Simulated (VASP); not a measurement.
Write the native input for VASP 6.6.1 that does the following.

```
Task                   : single point
Functional             : PBE
Potentials or basis    : VASP PAW PBE potentials, release 64 (C, Cl, H)
Cutoff                 : 520 eV
k mesh                 : 2 × 2 × 1
Occupations            : gaussian, width 0.02 eV
Spin                   : no spin polarisation
Dipole correction      : no
Further INCAR settings : LREAL = Auto; ALGO = Normal; EDIFF = 1e-06; NBANDS = 56
```

The structure of HC18Cl lies in POSCAR:

```
HC18Cl
1.0
    7.3980000000      0.0000000000      0.0000000000
   -3.6990000000      6.4068560000      0.0000000000
    0.0000000000      0.0000000000     13.0000000000
C Cl H
18 1 1
Direct
   -0.0027488378      0.0037410959      0.0731842476
    0.2199593203      0.1169084937      0.0730747426
   -0.0027384539      0.3372848669      0.0734599267
    0.2201175924      0.4503606907      0.0732108826
   -0.0027404604      0.6706308172      0.0731314363
    0.2199789930      0.7836702079      0.0731573823
    0.3305433226      0.0038741714      0.0731088746
    0.5532010704      0.1169072710      0.0730947826
    0.3305990709      0.3371852604      0.0730788737
    0.5532669840      0.4502670513      0.0730826580
    0.3306061841      0.6705773765      0.0731674272
    0.5532889013      0.7835391688      0.0731629858
    0.6636936543      0.0037159818      0.0732126698
    0.8865048591      0.1167564921      0.0733894424
    0.6638090179      0.3371712981      0.0730648763
    0.8865173674      0.4504228509      0.0731664949
    0.6639118683      0.6704924138      0.0731480469
    0.8866005361      0.7835710986      0.0731404982
    0.9727726516      0.2811938709      0.3685663596
    0.9713316586      0.2785261220      0.2690131919
```

The input as run:

INCAR

```
  PREC = Accurate
  ENCUT = 520
  EDIFF = 1E-6
  ISMEAR = 0
  SIGMA = 0.02
  LREAL = Auto
  LASPH = True
  NELM = 60
  ALGO = Normal
  ISIF = 2
  LWAVE = False
  LCHARG = False
  GGA = PE
  NBANDS = 56
```

KPOINTS

```
Automatic mesh
0
Gamma
  2 2 1
```

Potentials or basis: VASP PAW PBE potentials, release 64 (C, Cl, H).

Run with:

```console
$ cat potpaw_PBE.64/C/POTCAR potpaw_PBE.64/Cl/POTCAR potpaw_PBE.64/H/POTCAR > POTCAR
$ mpirun -np 1 vasp_std > vasp.out
```

It gave:

* Largest force: 0.149 eV/Å
* Band gap on the k mesh: 0.15 eV

Caveat: the k points lie up to 0.49 Å⁻¹ apart; there is no dipole correction, which matters where the two faces differ.

It took 6.1 min on 1 thread of Intel(R) Xeon(R) Platinum 8375C CPU @ 2.90GHz (Ice Lake), on a shared host, peak memory 0.63 GiB.
